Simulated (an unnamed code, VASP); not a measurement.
**InSe2 in VASP and in the unnamed code**

```
In Se
1.0
     3.83262    0.00000    0.00000
     0.00000    3.83262    0.00000
     0.00000    0.00000    9.33914
In Se
2 4
Direct
  0.02763 0.50000 0.70513
  0.52763 0.00000 0.29487
  0.02245 0.50000 0.36700
  0.52245 0.00000 0.63300
  0.93738 0.00000 0.00385
  0.43738 0.50000 0.99615
```

Change from the starting cell: mode 1 frozen in at +0.036 Å and mode 2 at -0.240 Å (largest displacements).

Alike in both runs: task single point; functional PBEsol; k mesh 10 × 10 × 4; occupations gaussian, width 0.15 eV; no spin polarisation.

|  | VASP | unnamed code |
| --- | --- | --- |
| version | VASP 6.6.1 | unnamed code |
| potentials or method | VASP PAW PBE potentials, release 64 (In_d, Se) | scalar-relativistic, plane waves, PAW |
| plane-wave cutoff (eV) | 500 | 420 |
| valence electrons in the cell | 50 | 90 |

```tsv
	VASP	unnamed code	unnamed code less VASP
gap on the k mesh at the Fermi level (eV)	none	none	-
pressure (GPa)	0.2	0.1	-0.09
traceless stress, the component that is largest in VASP (GPa)	-0.55	-0.58	-0.025
rms of the force components (eV/Å)	0.051	0.051	+0.0003
```

VASP's potentials were made for PBE, not for PBEsol, and the unnamed code warns of the same on its side. Atom by atom the forces differ by 0.001 eV/Å (rms over components). A gap of «none» marks a metal or a gap that the smearing closes. VASP's potentials hold 50 valence electrons a cell and the unnamed code's 90, so a difference there can come from the potentials and not from the codes.

How long it took:

- unnamed code: 24 s of wall time on 4 threads of an Arm Neoverse V2, started by `dft run input.yaml --threads 4 --pin off --max-ram 8192MiB --backend cpu --events-out ev --progress --plain --runs-dir out`.

Each run was timed once on a shared host, so it is rough. A run may also have computed things that aren't shown. The unnamed code was a development build.
